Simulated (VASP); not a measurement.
# In4SbAs3 (I-42m) in VASP: single point with PBE

Aim: the single point of In4SbAs3 with PBE.

Everything below comes from runs of VASP 6.6.1. Logs are shortened: lines on timing, memory, paths and dates and some standing lists are left out, and cuts for length are marked.

## (1) The cell of the first run

Symmetry: I-42m, No. 121, tetragonal system. The conventional cell has a = 6.302 Å, b = 6.302 Å, c = 12.585 Å, α = 90.00°, β = 90.00°, γ = 90.00°. Within 3.6 Å of As (site symmetry -4) lie 4 In at 2.70 Å. As (site symmetry -42m) has 4 In at 2.68 Å within 3.5 Å. In (site symmetry m) has 3 As at 2.68 to 2.70 Å and 1 Sb at 2.84 Å within 3.5 Å. Within 3.7 Å of Sb (site symmetry -42m) lie 4 In at 2.84 Å.

## (2) Single point, PBE

Input file INCAR:

```
SYSTEM = In4SbAs3
PREC     = Accurate       ! precision mode
ENCUT    = 520            ! plane-wave cutoff, eV
EDIFF    = 1E-6           ! SCF threshold, eV
ISMEAR   = -1             ! smearing method
SIGMA    = 0.02           ! smearing width, eV
LREAL    = .FALSE.        ! projectors in reciprocal space
LASPH    = .TRUE.         ! aspherical terms in the spheres
NELM     = 100            ! most SCF steps
ALGO     = Normal         ! electronic algorithm
ISIF     = 2              ! what is computed and relaxed
LWAVE    = .FALSE.        ! write WAVECAR
LCHARG   = .TRUE.         ! write CHGCAR
GGA      = PE             ! functional
LELF     = .TRUE.         ! ELF
LVHAR    = .TRUE.       
NBANDS   = 46             ! bands
```

Input file KPOINTS:

```
regular mesh
0
G
  6 6 6
  0 0 0
```

Input file POSCAR:

```
In4SbAs3
1.0
   -3.1508314045      3.1508314045      6.2924405230
    3.1508314045     -3.1508314045      6.2924405230
    3.1508314045      3.1508314045     -6.2924405230
As In Sb
3 4 1
Direct
    0.2500000000      0.7500000000      0.5000000000
    0.5000000000      0.5000000000      0.0000000000
    0.7500000000      0.2500000000      0.5000000000
    0.8681772510      0.3899194898      0.0000000000
    0.1318227490      0.1318227490      0.5217422388
    0.3899194898      0.8681772510      0.0000000000
    0.6100805102      0.6100805102      0.4782577612
    0.0000000000      0.0000000000      0.0000000000
```

Potentials or basis: VASP PAW PBE potentials, release 64 (As, In_d, Sb).

Launch:

```sh
$ cat potpaw_PBE.64/As/POTCAR potpaw_PBE.64/In_d/POTCAR potpaw_PBE.64/Sb/POTCAR > POTCAR
$ mpirun -np 1 vasp_std > vasp.out
```

OUTCAR:

```text
SYSTEM = In4SbAs3
   PREC = Accurate
   ENCUT = 520
   EDIFF = 1E-6
   ISMEAR = -1
   LREAL = .FALSE.
   LASPH = .TRUE.
   NELM = 100
   ISIF = 2
   GGA = PE

 ion  position               nearest neighbor table
   1  0.250  0.750  0.500-   5 2.70   6 2.70   7 2.70   4 2.70
   2  0.500  0.500  0.000-   4 2.68   5 2.68   6 2.68   7 2.68
   3  0.750  0.250  0.500-   4 2.70   5 2.70   7 2.70   6 2.70
   4  0.868  0.390  0.000-   2 2.68   1 2.70   3 2.70   8 2.84
   5  0.132  0.132  0.522-   2 2.68   1 2.70   3 2.70   8 2.84
   6  0.390  0.868  0.000-   2 2.68   3 2.70   1 2.70   8 2.84
   7  0.610  0.610  0.478-   2 2.68   1 2.70   3 2.70   8 2.84
   8  0.000  0.000  0.000-   5 2.84   4 2.84   6 2.84   7 2.84

  LATTYP: Found a body centered tetragonal cell.
 ALAT       =     6.3016628090
 C/A-ratio  =     1.9970730627

  Lattice vectors:

 A1 = (  -3.1508314045,   3.1508314045,   6.2924405230)
 A2 = (   3.1508314045,  -3.1508314045,   6.2924405230)
 A3 = (   3.1508314045,   3.1508314045,  -6.2924405230)

Analysis of symmetry for initial positions (statically):
=====================================================================
 Subroutine PRICEL returns:
 Original cell was already a primitive cell.

 Routine SETGRP: Setting up the symmetry group for a
 body centered tetragonal supercell.

 Subroutine GETGRP returns: Found  8 space group operations
 (whereof  8 operations were pure point group operations)
 out of a pool of 16 trial point group operations.

The static configuration has the point symmetry D_2d.

Analysis of symmetry for dynamics (positions and initial velocities):
=====================================================================
 Subroutine PRICEL returns:
 Original cell was already a primitive cell.

 Routine SETGRP: Setting up the symmetry group for a
 body centered tetragonal supercell.

 Subroutine GETGRP returns: Found  8 space group operations
 (whereof  8 operations were pure point group operations)
 out of a pool of 16 trial point group operations.

The dynamic configuration has the point symmetry D_2d.

 Subroutine INISYM returns: Found  8 space group operations
 (whereof  8 operations are pure point group operations),
 and found     1 'primitive' translations

----------------------------------------------------------------------------------------

                                     Primitive cell

  volume of cell :     249.8788

  direct lattice vectors                    reciprocal lattice vectors
    -3.150831404  3.150831404  6.292440523     0.000000000  0.158688275  0.079460425
     3.150831404 -3.150831404  6.292440523     0.158688275  0.000000000  0.079460425
     3.150831404  3.150831404 -6.292440523     0.158688275  0.158688275  0.000000000

  length of vectors
     7.710401080  7.710401080  7.710401080     0.177470921  0.177470921  0.224419111

  position of ions in fractional coordinates (direct lattice)
     0.250000000  0.750000000  0.500000000
     0.500000000  0.500000000  0.000000000
     0.750000000  0.250000000  0.500000000
     0.868177251  0.389919490  0.000000000
     0.131822749  0.131822749  0.521742239
     0.389919490  0.868177251  0.000000000
     0.610080510  0.610080510  0.478257761
     0.000000000  0.000000000  0.000000000

  ion indices of the primitive-cell ions
   primitive index   ion index
                 1           1
                 2           2
                 3           3
                 4           4
                 5           5
                 6           6
                 7           7
                 8           8

----------------------------------------------------------------------------------------

 KPOINTS: regular mesh

Automatic generation of k-mesh.
 Grid dimensions read from file:
 generate k-points for:    6    6    6

 Generating k-lattice:

  Cartesian coordinates                     Fractional coordinates (reciprocal lattice)
     0.000000000  0.026448046  0.013243404     0.166666667  0.000000000  0.000000000
     0.026448046  0.000000000  0.013243404     0.000000000  0.166666667  0.000000000
     0.026448046  0.026448046  0.000000000     0.000000000  0.000000000  0.166666667

  Length of vectors
     0.029578487  0.029578487  0.037403185

  Shift w.r.t. Gamma in fractional coordinates (k-lattice)
     0.000000000  0.000000000  0.000000000

 Subroutine IBZKPT returns following result:
 ===========================================

 Found     30 irreducible k-points:

 Following reciprocal coordinates:
            Coordinates               Weight
  0.000000  0.000000  0.000000      1.000000
  0.166667  0.000000  0.000000      8.000000
  0.333333  0.000000 -0.000000      8.000000
  0.500000 -0.000000  0.000000      4.000000
  0.166667  0.166667  0.000000      8.000000
  0.333333  0.166667 -0.000000     16.000000
[... 16 lines left out ...]
 -0.333333 -0.333333  0.166667      8.000000
 -0.166667 -0.333333  0.166667      8.000000
 [... further k-points ...]
   k-points           NKPTS =     30   k-points in BZ     NKDIM =     30   number of bands    NBANDS=     46
   number of dos      NEDOS =    301   number of ions     NIONS =      8
   total plane-waves  NPLWV = 216000
   dimension x,y,z NGX =    60 NGY =   60 NGZ =   60
   dimension x,y,z NGXF=   120 NGYF=  120 NGZF=  120
   ions per type =               3   4   1
   NGX,Y,Z   is equivalent  to a cutoff of  12.94, 12.94, 12.94 a.u.
   NGXF,Y,Z  is equivalent  to a cutoff of  25.87, 25.87, 25.87 a.u.
 SYSTEM =  In4SbAs3
   PREC   = accura    normal or accurate (medium, high low for compatibility)
   ISTART =      0    job   : 0-new  1-cont  2-samecut
   ICHARG =      2    charge: 1-file 2-atom 10-const
   ISPIN  =      1    spin polarized calculation?
   LNONCOLLINEAR =      F non collinear calculations
   LSORBIT =      F    spin-orbit coupling
   LASPH  =      T    aspherical Exc in radial PAW
   ENCUT  =  520.0 eV  38.22 Ry    6.18 a.u.  14.34 14.34 14.34*2*pi/ulx,y,z
   NELM   =    100;   NELMIN=  2; NELMDL= -5     # of ELM steps
   EDIFF  = 0.1E-05   stopping-criterion for ELM
   LREAL  =      F    real-space projection
   EDIFFG = 0.1E-04   stopping-criterion for IOM
   NSW    =      0    number of steps for IOM
   IBRION =     -1    ionic relax: 0-MD 1-quasi-New 2-CG
   NFREE  =      0    steps in history (QN), initial steepest desc. (CG)
   ISIF   =      2    stress and relaxation
   ISYM   =      2    0-nonsym 1-usesym 2-fastsym
   POTIM  = 0.5000    time-step for ionic-motion
   TEBEG  =    0.0;   TEEND  =   0.0 temperature during run
   PSTRESS=    0.0 pullay stress
   NELECT =      72.0000    total number of electrons
   NUPDOWN=      -1.0000    fix difference up-down
   EMIN   =  10.00;   EMAX   =-10.00  energy-range for DOS
   EFERMI =   0.00;   METHOD = LEGACY
   ISMEAR =    -1;   SIGMA  =   0.02  broadening in eV -4-tet -1-fermi 0-gaus
   EFERMI_NEDOS =   21; number of points for ismear=-14 and -15
   IALGO  =     38    algorithm
   IMIX   =      4    mixing-type and parameters
     AMIX     =   0.40;   BMIX     =  1.00
     AMIX_MAG =   1.60;   BMIX_MAG =  1.00
  volume/ion in A,a.u.               =      31.23       210.78
  Fermi-wavevector in a.u.,A,eV,Ry     =   1.081291  2.043343 15.907793  1.169190
  Thomas-Fermi vector in A             =   2.217304
   LORBIT       =      0    0 simple, 1 ext, 2 COOP (PROOUT), +10 PAW based schemes
   GGA     = PE    functional components
   LHFCALC =     F    Hartree Fock is set to
   AEXX    =    0.0000 exact exchange contribution
   IVDW    =     0    specifies the selected vdW correction
   LEPSILON=     F    determine dielectric tensor
   LRPA    =     F    only Hartree local field effects (RPA)
 non-spin polarized calculation
  energy-cutoff  :      520.00
  volume of cell :      249.88
 maximum number of plane-waves:      6768
 NGX is ok and might be reduce to    60
   NGX = 29   NGY = 29   NGZ = 29

 number of electron      71.9999998 magnetization

 Free energy of the ion-electron system (eV)
  ---------------------------------------------------
  ext. energy  EPLUGINS =         0.00000000
  ---------------------------------------------------
  free energy    TOTEN  =       -30.02089478 eV

  energy without entropy =      -30.02051295  energy(sigma->0) =      -30.02070386

 E-fermi :   4.0422     XC(G=0):  -8.6963

 val. band max:        4.0276503466   @ k =   0.0000   0.0000   0.0000
 cond. band min:       4.5329008397   @ k =   0.5000   0.5000   0.0000
 fundamental gap:      0.5052504932
 Fermi energy:         4.0422108496

 k-point     1 :       0.0000    0.0000    0.0000
  band No.  band energies     occupation
      1     -10.4358      2.00000
      2     -10.4165      2.00000
      3     -10.3971      2.00000
      4     -10.3097      2.00000
      5     -10.3097      2.00000
      6     -10.3093      2.00000
[... 38 lines left out ...]
     45       8.1391      0.00000
     46       8.2868      0.00000

 k-point     2 :       0.1667    0.0000    0.0000
  band No.  band energies     occupation
      1     -10.4317      2.00000
      2     -10.4137      2.00000
      3     -10.3948      2.00000
      4     -10.3182      2.00000
      5     -10.3064      2.00000
      6     -10.3056      2.00000
[... 38 lines left out ...]
     45       8.0588      0.00000
     46       8.4016      0.00000

 k-point     3 :       0.3333    0.0000   -0.0000
  band No.  band energies     occupation
      1     -10.4231      2.00000
      2     -10.4051      2.00000
      3     -10.3889      2.00000
      4     -10.3374      2.00000
      5     -10.2986      2.00000
      6     -10.2961      2.00000
[... 38 lines left out ...]
     45       8.6756      0.00000
     46       8.7562      0.00000

 k-point     4 :       0.5000   -0.0000    0.0000
  band No.  band energies     occupation
      1     -10.4186      2.00000
      2     -10.3967      2.00000
      3     -10.3867      2.00000
      4     -10.3491      2.00000
      5     -10.2904      2.00000
      6     -10.2887      2.00000
[... 920 lines left out ...]
     45       8.3126      0.00000
     46       8.6745      0.00000

 k-point    23 :      -0.3333   -0.3333    0.1667
  band No.  band energies     occupation
      1     -10.4246      2.00000
      2     -10.4182      2.00000
      3     -10.3902      2.00000
      4     -10.3401      2.00000
      5     -10.2984      2.00000
      6     -10.2965      2.00000
[... 38 lines left out ...]
     45       8.6507      0.00000
     46       8.8072      0.00000

 k-point    24 :      -0.1667   -0.3333    0.1667
  band No.  band energies     occupation
      1     -10.4282      2.00000
      2     -10.4194      2.00000
      3     -10.3958      2.00000
      4     -10.3288      2.00000
      5     -10.3032      2.00000
      6     -10.3005      2.00000
[... 38 lines left out ...]
     45       8.1324      0.00000
     46       8.5522      0.00000

 [... further k-points ...]
[... 5 lines left out ...]
  --------------------------------------------------------------------------------------
  -------------------------------------------------------------------------------------
  Total        0.0297705      0.0297705      0.0295342      0.0000000      0.0000000      0.0000000
  in kB        0.1908830      0.1908830      0.1893680      0.0000000      0.0000000      0.0000000
  external PRESSURE =       0.1903780 kB  Pullay stress =       0.0000000 kB

 VOLUME and BASIS-vectors are now :
 -----------------------------------------------------------------------------
  energy-cutoff  :      520.00
  volume of cell :      249.88
      direct lattice vectors                 reciprocal lattice vectors
    -3.150831404  3.150831404  6.292440523     0.000000000  0.158688275  0.079460425
     3.150831404 -3.150831404  6.292440523     0.158688275  0.000000000  0.079460425
     3.150831404  3.150831404 -6.292440523     0.158688275  0.158688275  0.000000000

 POSITION                                       TOTAL-FORCE (eV/Angst)
 -----------------------------------------------------------------------------------
      3.15083      0.00000      3.14622         0.000000      0.000000      0.000000
      0.00000      0.00000      6.29244         0.000000      0.000000      0.000000
      0.00000      3.15083      3.14622         0.000000      0.000000      0.000000
     -1.50691      1.50691      7.91650        -0.004288      0.004288     -0.002768
      1.64392      1.64392     -1.62406        -0.004288     -0.004288      0.002768
      1.50691     -1.50691      7.91650         0.004288     -0.004288     -0.002768
      1.50691      1.50691      4.66838         0.004288      0.004288      0.002768
      0.00000      0.00000      0.00000         0.000000      0.000000      0.000000
 -----------------------------------------------------------------------------------
    total drift:                                0.000001      0.000001      0.000002

  FREE ENERGIE OF THE ION-ELECTRON SYSTEM (eV)
  ---------------------------------------------------
  free  energy   TOTEN  =       -30.0208947801 eV

  energy  without entropy=      -30.0205129487  energy(sigma->0) =      -30.02070386
```

Wall time 12 min (1 thread of Oxide Virtual Turin-like, shared host); peak memory 0.6 GiB.

What came out:

```yaml
Free_energy: -30.0209 eV
Pressure: 0.0 GPa
Largest_force: 0.007 eV/Å
Band_gap_on_the_k_mesh: zero (filled and empty bands touch)
```

Forces on the atoms (eV/Å):
```
As   0.000  0.000  0.000
As   0.000  0.000  0.000
As   0.000  0.000  0.000
In  -0.004  0.004 -0.003
In  -0.004 -0.004  0.003
In   0.004 -0.004 -0.003
In   0.004  0.004  0.003
Sb   0.000  0.000  0.000
```

Levels at points of the mesh, in eV from the Fermi level:
| k point | band 33 | band 34 | band 35 | band 36 | band 37 | band 38 | band 39 | band 40 |
| --- | --- | --- | --- | --- | --- | --- | --- | --- |
| (0.00, 0.00, 0.00) | -2.10 | -0.63 | -0.01 | -0.01 | -0.01 | 1.60 | 1.79 | 3.58 |
| (0.50, 0.00, 0.00) | -1.78 | -1.63 | -1.13 | -0.87 | 2.30 | 2.42 | 2.72 | 2.88 |
| (0.50, 0.50, 0.00) | -1.03 | -0.90 | -0.73 | -0.67 | 0.49 | 0.83 | 2.05 | 2.47 |
| (0.50, 0.50, 0.50) | -1.48 | -1.48 | -1.10 | -1.10 | 1.44 | 1.64 | 1.82 | 1.82 |

Caveat: spin-orbit coupling is left out, which moves the levels of the heavy elements.
